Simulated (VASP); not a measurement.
A run of VASP 6.6.1 is set up as follows.

File INCAR:

```
SYSTEM = BaZrO3
  PREC = Accurate
  ENCUT = 600
  EDIFF = 1E-6
  ISMEAR = 0
  SIGMA = 0.02
  LREAL = .False.
  LASPH = .True.
  NELM = 120
  ALGO = Normal
  ISIF = 2
  LWAVE = .False.
  LCHARG = .False.
  GGA = PE
  NBANDS = 28
  GGA_COMPAT = .False.
```

KPOINTS

```
regular mesh
0
Gamma
  6 6 6
  0 0 0
```

File POSCAR:

```
BaZrO3
1.0
    4.2272259813      0.0000000000      0.0000000000
    0.0000000000      4.2272259813      0.0000000000
    0.0000000000      0.0000000000      4.2272259813
Ba Zr O
1 1 3
Direct
    0.0000000000      0.0000000000      0.0000000000
    0.5000000000      0.5000000000      0.5000000000
    0.5000000000      0.0000000000      0.5000000000
    0.5000000000      0.5000000000      0.0000000000
    0.0000000000      0.5000000000      0.5000000000
```

Potentials or basis: VASP PAW PBE potentials, release 64 (Ba_sv, Zr_sv, O).

Run with:

```console
$ cat potpaw_PBE.64/Ba_sv/POTCAR potpaw_PBE.64/Zr_sv/POTCAR potpaw_PBE.64/O/POTCAR > POTCAR
$ mpirun -np 1 vasp_std > vasp.out
```

Estimate the band gap on the k mesh.

3.13 eV (least direct gap 3.38 eV).

Estimate the pressure.

0.8 GPa.

Caveat: spin-orbit coupling is left out, which moves the levels of the heavy elements. A k mesh can miss the band edges.

The PBE single point behind this (5 atoms in its input) took 80 s of wall time on one MPI rank of Intel Xeon 8481C. The host was shared with other jobs, which can slow a run.
